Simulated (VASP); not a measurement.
The system is Ir.

```
CELL_PARAMETERS angstrom
0.00000 1.92696 1.92696
1.92696 0.00000 1.92696
1.92696 1.92696 0.00000
ATOMIC_POSITIONS crystal
Ir 0.00000 0.00000 0.00000
```

| Quantity | Value |
| --- | --- |
| Program | VASP 6.6.1 |
| Task | relaxation of cell and atoms |
| Functional | PBE |
| Potentials or basis | VASP PAW PBE potentials, release 64 (Ir) |
| Cutoff | 500 eV |
| k mesh | 17 × 17 × 17 |
| Occupations | fermi-dirac, width 0.5 eV |
| Spin | no spin polarisation |

At the start: pressure 12.9 GPa; volume 14.31 Å³/atom.

Question: How do energy, volume and symmetry change on relaxing?

Answer: Over 4 steps the energy falls by 21.4 meV/atom and the volume is 14.87 Å³/atom (+3.9 %); space group Fm-3m (No. 225, to 0.1 Å) before and after.

The path:
```
step  energy change (eV)  largest force (eV/Å)  pressure (GPa)  volume (Å³)
   1              0.0000                0.0000           12.88        14.31
   2              0.1677                0.0000          -26.93        16.83
   3             -0.0213                0.0000           -0.62        14.90
   4             -0.0214                0.0000           -0.05        14.87
```

Final structure:
```cif
data_structure
_symmetry_space_group_name_H-M 'P 1'
_symmetry_Int_Tables_number 1
_cell_length_a 2.7601
_cell_length_b 2.7601
_cell_length_c 2.7601
_cell_angle_alpha 60.000
_cell_angle_beta 60.000
_cell_angle_gamma 60.000
_cell_volume 14.87
loop_
_atom_site_label
_atom_site_type_symbol
_atom_site_fract_x
_atom_site_fract_y
_atom_site_fract_z
_atom_site_occupancy
Ir1 Ir 0.00000 0.00000 0.00000 1
```

Caveat: so wide a smearing shifts energies and pressures.

Cost: the PBE cell relaxation behind this needed 51 s on one MPI rank of Intel Xeon 8481C. The command was `mpirun -np 1 vasp_std > vasp.out`. The host was shared with other jobs, which can slow a run.
